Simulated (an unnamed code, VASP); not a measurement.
**Te2Mo in VASP and in the unnamed code**

File INCAR:

```
SYSTEM = Te2Mo
PREC = Accurate
ENCUT = 600
EDIFF = 1E-6
ISMEAR = -1
SIGMA = 0.05
LREAL = .False.
LASPH = .True.
NELM = 80
ALGO = Normal
ISIF = 3
LWAVE = .False.
LCHARG = .False.
GGA = PS
IBRION = 2
NSW = 60
EDIFFG = -0.01
```

File KPOINTS:

```
Automatic mesh
0
Gamma
  9 9 2
  0 0 0
```

Contents of POSCAR:

```
Te2Mo
1.0
    3.5182000000      0.0000000000      0.0000000000
   -1.7591000000      3.0468505756      0.0000000000
    0.0000000000      0.0000000000     13.9736000000
Te Mo
4 2
Direct
    0.6666666667      0.3333333333      0.3790000000
    0.3333333333      0.6666666667      0.8790000000
    0.6666666667      0.3333333333      0.1210000000
    0.3333333333      0.6666666667      0.6210000000
    0.6666666667      0.3333333333      0.7500000000
    0.3333333333      0.6666666667      0.2500000000
```

Contents of input.yaml:

```yaml
crystal:
  lattice:
    - [3.5182, 0.0, 0.0]
    - [-1.7591, 3.0468505756, 0.0]
    - [0.0, 0.0, 13.9736]
  atoms:
    - { symbol: Te, position: [0.6666666667, 0.3333333333, 0.379] }
    - { symbol: Te, position: [0.3333333333, 0.6666666667, 0.879] }
    - { symbol: Te, position: [0.6666666667, 0.3333333333, 0.121] }
    - { symbol: Te, position: [0.3333333333, 0.6666666667, 0.621] }
    - { symbol: Mo, position: [0.6666666667, 0.3333333333, 0.75] }
    - { symbol: Mo, position: [0.3333333333, 0.6666666667, 0.25] }
hamiltonian:
  xc: pbesol
  pseudopotentials: { kind: paw }
kpoints:
  mp_grid: { grid: [9, 9, 2] }
scf:
  occupations: { method: fermi_dirac, width: 0.05 }
output:
  forces: true
  stress: true
  eigenvalues: true
relax:
  f_tol: 0.01
  max_steps: 40
  cell: { stress_tol: 0.05 }
```

Alike in both runs: task relaxation of cell and atoms; functional PBEsol; k mesh 9 × 9 × 2; occupations fermi-dirac, width 0.05 eV; no spin polarisation.

|  | VASP | unnamed code |
| --- | --- | --- |
| version | VASP 6.6.1 | unnamed code |
| potentials or method | VASP PAW PBE potentials, release 64 (Te, Mo_sv) | unnamed-code PAW |
| plane-wave cutoff (eV) | 600 | 420 |
| valence electrons in the cell | 52 | 92 |

The unnamed code gave:

| Property | Result |
| --- | --- |
| gap on the k mesh at the Fermi level, each at its own relaxed structure (eV) | 0.80 |
| relaxed volume (Å³/atom) | 24.69 |
| relaxed length of the cell vector where the two differ most in proportion (Å) | 14.010 |

Q: Which values does VASP return?

A: gap on the k mesh at the Fermi level, each at its own relaxed structure (eV): 0.78; relaxed volume (Å³/atom): 24.66; relaxed length of the cell vector where the two differ most in proportion (Å): 14.000.

VASP's potentials were made for PBE, not for PBEsol. VASP's potentials hold 52 valence electrons a cell and the unnamed code's 92, so a difference there can come from the potentials and not from the codes.

Spin-orbit coupling is off throughout. Noted on the unnamed code's run: odd divisions of the mesh miss points on the zone boundary, where band edges often lie, so the gap on the mesh can be too wide; the plane-wave basis is chosen anew once the cell has moved, so the energies of steps on either side of that aren't comparable.

Time and hardware:

- unnamed code: 36 s of wall time on 1 thread of an Intel Xeon at 2.3 GHz, started by `dft run input.yaml --threads 1 --pin off --max-ram 3584MiB --backend cpu --events-out ev --progress --plain --runs-dir out`.

Each time is that of a single run on a host shared with other jobs, which can slow it. The unnamed code's time covers its whole relaxation, of 5 steps. The unnamed code was a development build.
